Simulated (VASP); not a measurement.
# Br (Pm-3m) in VASP: further runs, part 2 of 2

VASP 6.6.1.

## 5. Single point, LDA (18.10 Å³/atom)

This run uses another cell than the first one, of 18.10 Å³/atom.

Input file INCAR:

```
SYSTEM = Br
  PREC = Accurate
  ENCUT = 500
  EDIFF = 1E-6
  ISMEAR = -1
  SIGMA = 0.1
  LREAL = .FALSE.
  LASPH = .TRUE.
  NELM = 120
  ALGO = Normal
  ISIF = 2
  LWAVE = .FALSE.
  LCHARG = .FALSE.
  GGA = CA
  NBANDS = 10
  GGA_COMPAT = .FALSE.
```

Input file KPOINTS:

```
regular mesh
0
G
  12 12 12
  0 0 0
```

Input file POSCAR:

```
Br
1.0
    2.6254218465      0.0000000000      0.0000000000
    0.0000000000      2.6254218465      0.0000000000
    0.0000000000      0.0000000000      2.6254218465
Br
1
Direct
    0.0000000000      0.0000000000      0.0000000000
```

Potentials or basis: VASP PAW LDA potentials, release 64 (Br).

Started as:

```bash
$ cat potpaw_LDA.64/Br/POTCAR > POTCAR
$ mpirun -np 1 vasp_std > vasp.out
```

OUTCAR:

```text
SYSTEM = Br
   PREC = Accurate
   ENCUT = 500
   EDIFF = 1E-6
   ISMEAR = -1
   LREAL = .FALSE.
   LASPH = .TRUE.
   NELM = 120
   ISIF = 2
   GGA = CA

 ion  position               nearest neighbor table
   1  0.000  0.000  0.000-

  LATTYP: Found a simple cubic cell.
 ALAT       =     2.6254218465

  Lattice vectors:

 A1 = (   2.6254218465,   0.0000000000,   0.0000000000)
 A2 = (   0.0000000000,   2.6254218465,   0.0000000000)
 A3 = (   0.0000000000,   0.0000000000,   2.6254218465)

[... 488 lines left out ...]
      9      25.2435      0.00000
     10      26.7783      0.00000

 [... further k-points ...]

------------------------ aborting loop because EDIFF is reached ----------------------------------------

  FORCE on cell =-STRESS in cart. coord.  units (eV):
  Direction    XX          YY          ZZ          XY          YZ          ZX
  --------------------------------------------------------------------------------------
  -------------------------------------------------------------------------------------
  Total        5.1211469      5.1211469      5.1211469      0.0000000     -0.0000000      0.0000000
  in kB      453.3989735    453.3989735    453.3989735      0.0000000     -0.0000000      0.0000000
  external PRESSURE =     453.3989735 kB  Pullay stress =       0.0000000 kB

 VOLUME and BASIS-vectors are now :
 -----------------------------------------------------------------------------
  energy-cutoff  :      500.00
  volume of cell :       18.10
      direct lattice vectors                 reciprocal lattice vectors
     2.625421847  0.000000000  0.000000000     0.380891170  0.000000000  0.000000000
     0.000000000  2.625421847  0.000000000     0.000000000  0.380891170  0.000000000
     0.000000000  0.000000000  2.625421847     0.000000000  0.000000000  0.380891170

 POSITION                                       TOTAL-FORCE (eV/Angst)
 -----------------------------------------------------------------------------------
      0.00000      0.00000      0.00000         0.000000      0.000000      0.000000
 -----------------------------------------------------------------------------------
    total drift:                               -0.000000     -0.000000      0.000000

  FREE ENERGIE OF THE ION-ELECTRON SYSTEM (eV)
  ---------------------------------------------------
  free  energy   TOTEN  =        -0.9696097925 eV

  energy  without entropy=       -0.9485675202  energy(sigma->0) =       -0.95908866
```

stdout:

```text
POSCAR found type information on POSCAR Br
 POSCAR found :  1 types and       1 ions
 scaLAPACK will be used
 LDA part: xc-table for (Slater(with rela. corr.)+CA(PZ))
 , standard interpolation
 POSCAR, INCAR and KPOINTS ok, starting setup
 FFT: planning ... GRIDC
 FFT: planning ... GRID_SOFT
 FFT: planning ... GRID
 WAVECAR not read
 entering main loop
```

It took 5.4 s on 1 thread of Intel Xeon 8481C, shared host; peak memory 0.12 GiB.

Results:

- Free energy: -0.9696 eV
- Pressure: 45.3 GPa
- Band gap on the k mesh: zero (an odd number of electrons rules out a gap without spin polarisation)

Levels at points of the mesh, in eV from the Fermi level:
```csv
k point,band 2,band 3,band 4,band 5,band 6,band 7
"(0.00, 0.00, 0.00)",-0.42,-0.42,-0.42,6.92,6.92,7.42
"(0.50, 0.00, 0.00)",-10.03,1.21,1.21,9.37,11.67,12.48
"(0.50, 0.50, 0.00)",-7.80,-7.80,1.38,2.69,13.55,16.06
"(0.50, 0.50, 0.50)",-5.85,-5.85,-5.85,4.74,4.74,4.74
```

Caveat: the cell stands under pressure; an odd number of electrons without spin polarisation forces a metal; a magnetic or distorted state may lie lower.

## 6. Single point, LDA (11.44 Å³/atom)

Input file INCAR:

```
SYSTEM = Br
ALGO = Normal
EDIFF = 1E-6
ENCUT = 500
GGA_COMPAT = .False.
ISIF = 2
ISMEAR = -1
LASPH = .True.
LCHARG = .False.
LREAL = .False.
LWAVE = .False.
NBANDS = 10
NELM = 120
PREC = Accurate
SIGMA = 0.1
```

Input file KPOINTS:

```
k-points
0
Gamma
  12 12 12
  0 0 0
```

Input file POSCAR:

```
Br
1.0
    2.2534725681      0.0000000000      0.0000000000
    0.0000000000      2.2534725681      0.0000000000
    0.0000000000      0.0000000000      2.2534725681
Br
1
Direct
    0.0000000000      0.0000000000      0.0000000000
```

Potentials or basis: VASP PAW LDA potentials, release 64 (Br).

Started as:

```bash
$ cat potpaw_LDA.64/Br/POTCAR > POTCAR
$ mpirun -np 1 vasp_std > vasp.out
```

OUTCAR:

```text
SYSTEM = Br
   EDIFF = 1E-6
   ENCUT = 500
   ISIF = 2
   ISMEAR = -1
   LASPH = .True.
   LREAL = .False.
   NELM = 120
   PREC = Accurate

 ion  position               nearest neighbor table
   1  0.000  0.000  0.000-

  LATTYP: Found a simple cubic cell.
 ALAT       =     2.2534725681

  Lattice vectors:

 A1 = (   2.2534725681,   0.0000000000,   0.0000000000)
 A2 = (   0.0000000000,   2.2534725681,   0.0000000000)
 A3 = (   0.0000000000,   0.0000000000,   2.2534725681)

Analysis of symmetry for initial positions (statically):
[... 490 lines left out ...]

------------------------ aborting loop because EDIFF is reached ----------------------------------------

  FORCE on cell =-STRESS in cart. coord.  units (eV):
  Direction    XX          YY          ZZ          XY          YZ          ZX
  --------------------------------------------------------------------------------------
  -------------------------------------------------------------------------------------
  Total       16.4183561     16.4183561     16.4183561      0.0000000      0.0000000      0.0000000
  in kB     2298.7059797   2298.7059797   2298.7059797      0.0000000      0.0000000      0.0000000
  external PRESSURE =    2298.7059797 kB  Pullay stress =       0.0000000 kB

 VOLUME and BASIS-vectors are now :
 -----------------------------------------------------------------------------
  energy-cutoff  :      500.00
  volume of cell :       11.44
      direct lattice vectors                 reciprocal lattice vectors
     2.253472568  0.000000000  0.000000000     0.443759562  0.000000000  0.000000000
     0.000000000  2.253472568  0.000000000     0.000000000  0.443759562  0.000000000
     0.000000000  0.000000000  2.253472568     0.000000000  0.000000000  0.443759562

 POSITION                                       TOTAL-FORCE (eV/Angst)
 -----------------------------------------------------------------------------------
      0.00000      0.00000      0.00000         0.000000      0.000000      0.000000
 -----------------------------------------------------------------------------------
    total drift:                               -0.000000      0.000000     -0.000000

  FREE ENERGIE OF THE ION-ELECTRON SYSTEM (eV)
  ---------------------------------------------------
  free  energy   TOTEN  =         3.7959174888 eV

  energy  without entropy=        3.8109001819  energy(sigma->0) =        3.80340884
```

OSZICAR:

```text
N       E                     dE             d eps       ncg     rms          rms(c)
DAV:   1     0.209686242837E+02    0.20969E+02   -0.34579E+03  1752   0.564E+02
DAV:   2     0.405877591092E+01   -0.16910E+02   -0.16355E+02  2198   0.109E+02
DAV:   3     0.372701660901E+01   -0.33176E+00   -0.33006E+00  2046   0.122E+01
DAV:   4     0.372665260945E+01   -0.36400E-03   -0.36399E-03  2058   0.498E-01
DAV:   5     0.372665232173E+01   -0.28772E-06   -0.28958E-06  2040   0.125E-02    0.461E+01
DAV:   6     0.377777304028E+01    0.51121E-01   -0.28472E-02  1844   0.910E-01    0.272E+01
DAV:   7     0.379499847022E+01    0.17225E-01   -0.35015E-02  1884   0.102E+00    0.407E-01
DAV:   8     0.379590954919E+01    0.91108E-03   -0.20071E-03  1822   0.263E-01    0.479E-02
DAV:   9     0.379591753138E+01    0.79822E-05   -0.51861E-05  2040   0.464E-02    0.415E-02
DAV:  10     0.379591748876E+01   -0.42624E-07   -0.21311E-07  1260   0.388E-03
   1 F= 0.37959175E+01 E0= 0.38034088E+01  d E =-.149827E-01
```

stdout:

```text
POSCAR found type information on POSCAR Br
 POSCAR found :  1 types and       1 ions
 scaLAPACK will be used
 LDA part: xc-table for (Slater(with rela. corr.)+CA(PZ))
 , standard interpolation
 POSCAR, INCAR and KPOINTS ok, starting setup
 FFT: planning ... GRIDC
 FFT: planning ... GRID_SOFT
 FFT: planning ... GRID
 WAVECAR not read
 entering main loop
```

Run time: 3.2 s. Hardware: 1 thread of Intel Xeon 8481C, shared host; peak memory 0.11 GiB.

What came out:

- Free energy: 3.7959 eV
- Pressure: 229.9 GPa
- Band gap on the k mesh: zero (an odd number of electrons rules out a gap without spin polarisation)

Levels at points of the mesh, in eV from the Fermi level:
```
           k point  band 1  band 2  band 3  band 4  band 5  band 6  band 7  band 8  band 9
(0.00, 0.00, 0.00)  -27.33   -0.28   -0.28   -0.28    4.86    4.86   10.53   28.81   28.81
(0.50, 0.00, 0.00)  -22.46  -16.59    3.23    3.23    8.50   13.91   14.06   14.06   16.37
(0.50, 0.50, 0.00)  -17.20  -12.73  -12.73   -3.23    6.63   17.52   17.84   17.84   19.89
(0.50, 0.50, 0.50)  -10.97   -9.18   -9.18   -9.18    1.55    1.55    1.55    7.11   40.11
```

Caveat: the cell stands under pressure; an odd number of electrons without spin polarisation forces a metal; a magnetic or distorted state may lie lower.

## 7. Summary

| cell | gap on the mesh (eV) | pressure (GPa) |
| --- | --- | --- |
| a = 2.253 Å, 1 atom | none | 229.9 |
| a = 2.861 Å, 1 atom | none | 8.1 |
| a = 2.748 Å, 1 atom | none | 21.1 |
| a = 2.625 Å, 1 atom | none | 45.3 |

Alike in all rows: task single point; level LDA; potentials or basis VASP PAW LDA potentials, release 64 (Br); no spin polarisation; k mesh 12 × 12 × 12; cutoff (eV) 500; smearing fermi-dirac 0.1 eV.

Caveats: the cell stands under pressure; an odd number of electrons without spin polarisation forces a metal; a magnetic or distorted state may lie lower.

Total energies depend on the potentials used, so only differences within one code and one set of settings carry meaning.
